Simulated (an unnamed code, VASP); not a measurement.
Two plane-wave programs on TiSi2

INCAR

```
SYSTEM = TiSi2
ALGO     = Normal         ! electronic algorithm
EDIFF    = 1E-6           ! SCF threshold, eV
ENCUT    = 520            ! plane-wave cutoff, eV
GGA      = PS             ! functional
ISIF     = 2              ! what is computed and relaxed
ISMEAR   = 0              ! smearing method
LASPH    = .TRUE.         ! aspherical terms in the spheres
LCHARG   = .TRUE.         ! write CHGCAR
LELF     = .TRUE.         ! ELF
LREAL    = .FALSE.        ! projectors in reciprocal space
LVHAR    = .TRUE.       
LWAVE    = .FALSE.        ! write WAVECAR
NBANDS   = 17             ! bands
NELM     = 80             ! most SCF steps
PREC     = Accurate       ! precision mode
SIGMA    = 0.15           ! smearing width, eV
```

KPOINTS

```
k-points
0
G
  24 24 24
  0 0 0
```

File POSCAR:

```
TiSi2
1.0
   -1.4871356700      1.7175482079      4.0555816653
    1.4871356700     -1.7175482079      4.0555816653
    1.4871356700      1.7175482079     -4.0555816653
Ti Si
1 2
Direct
    0.0000000000      0.0000000000      0.0000000000
    0.3303789146      0.3303789146      0.0000000000
    0.6696210854      0.6696210854      0.0000000000
```

Input for the unnamed code:

```yaml
crystal:
  lattice:
    - [-1.48713567, 1.7175482079, 4.0555816653]
    - [1.48713567, -1.7175482079, 4.0555816653]
    - [1.48713567, 1.7175482079, -4.0555816653]
  atoms:
    - { symbol: Ti, position: [0.0, 0.0, 0.0] }
    - { symbol: Si, position: [0.3303789146, 0.3303789146, 0.0] }
    - { symbol: Si, position: [0.6696210854, 0.6696210854, 0.0] }
basis:
  ecutwfc: 420
kpoints:
  mp_grid: { grid: [24, 24, 24] }
hamiltonian:
  xc: pbesol
scf:
  occupations: { method: gaussian, width: 0.15 }
output:
  forces: true
  stress: true
  eigenvalues: true
```

Alike in both runs: task single point; functional PBEsol; k mesh 24 × 24 × 24; occupations gaussian, width 0.15 eV; no spin polarisation.

|  | VASP | unnamed code |
| --- | --- | --- |
| version | VASP 6.6.1 | unnamed code |
| potentials or method | VASP PAW PBE potentials, release 64 (Ti_sv, Si) | scalar-relativistic, plane waves, PAW |
| plane-wave cutoff (eV) | 520 | 420 |
| valence electrons in the cell | 20 | 20 |

```tsv
	VASP	unnamed code	unnamed code less VASP
gap on the k mesh at the Fermi level (eV)	none	none	-
pressure (GPa)	0.6	0.5	-0.12
traceless stress, the component that is largest in VASP (GPa)	5.71	5.71	+0.002
rms of the force components (eV/Å)	0.044	0.044	-0.0006
```

VASP's potentials were made for PBE, not for PBEsol. Atom by atom the forces differ by 0.001 eV/Å (rms over components). A gap of «none» marks a metal or a gap that the smearing closes. The functional is the same, so the differences come from potentials, cutoffs and numerics.

Cost of the runs:

- unnamed code: 69 s of wall time on 1 thread of an Arm Neoverse V1, started by `dft run input.yaml --threads 1 --pin off --max-ram 2560MiB --backend cpu --events-out ev --progress --plain --runs-dir out`.

Each run was timed once on a shared host, so it is rough. A run may also have computed things that aren't shown. The unnamed code was a development build.
